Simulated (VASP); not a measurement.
Runs of VASP 6.6.1 on W. The structure is that of space group Im-3m (No. 229), or close to it. The cells are those of the table. 

```tsv
task	level	cell	cutoff (eV)	smearing	gap on the mesh (eV)	pressure (GPa)
single point	RPBE	a = 2.770 Å, angles 109.5°, 1 atom	520	tetrahedron	none	(a)
single point	PBE	a = 2.776 Å, angles 109.5°, 1 atom	520	fermi-dirac 0.08 eV	none	-5.3
electric field gradients	PBE	a = 2.744 Å, angles 109.1°, 1 atom	520	fermi-dirac 0.08 eV	none	0.6
electric field gradients	PBE	a = 2.794 Å, angles 109.5°, 1 atom	520	fermi-dirac 0.08 eV	none	-10.6
relaxation of cell and atoms	RPBE	relaxed from a = 2.789 Å, angles 109.5°, 1 atom	600	tetrahedron	none	0.0
electric field gradients	PBE	a = 2.739 Å, angles 109.5°, 1 atom	520	fermi-dirac 0.08 eV	none	(b)
single point	PBE	a = 2.794 Å, angles 109.5°, 1 atom	520	fermi-dirac 0.08 eV	none	-10.6
single point	PBE	a = 2.721 Å, angles 109.5°, 1 atom	520	fermi-dirac 0.08 eV	none	14.1
```

Alike in all rows: potentials or basis VASP PAW PBE potentials, release 64 (W_sv); no spin polarisation; k mesh 14 × 14 × 14.

Q: Estimate the missing entries.

A: (a) 0.5; (b) 6.9.

Caveats: spin-orbit coupling is left out, which moves the levels of the heavy elements; the PAW data sets were made with another functional, which shifts forces and pressure a little (some runs); tetrahedron occupations give inexact forces and stress in metals (some runs).

A k mesh can miss the band edges, and the runs leave out spin-orbit coupling on W.

A gap of «none» marks levels without a gap at the run's occupations.

Timing: 8 timed runs behind this took 8.3 to 24 s of wall time each (median 11 s), on one MPI rank of Intel Xeon 6975P-C (Granite Rapids) or Intel Xeon Platinum 8488C (Sapphire Rapids). Among them: RPBE single point, 8.3 s; PBE single point (3 runs), 10 to 11 s each; RPBE cell relaxation, 24 s. Launch command: `mpirun -np 1 vasp_std > vasp.out`. The times give a sense of scale, and aren't a controlled comparison. The hosts were shared, so the times are rough.
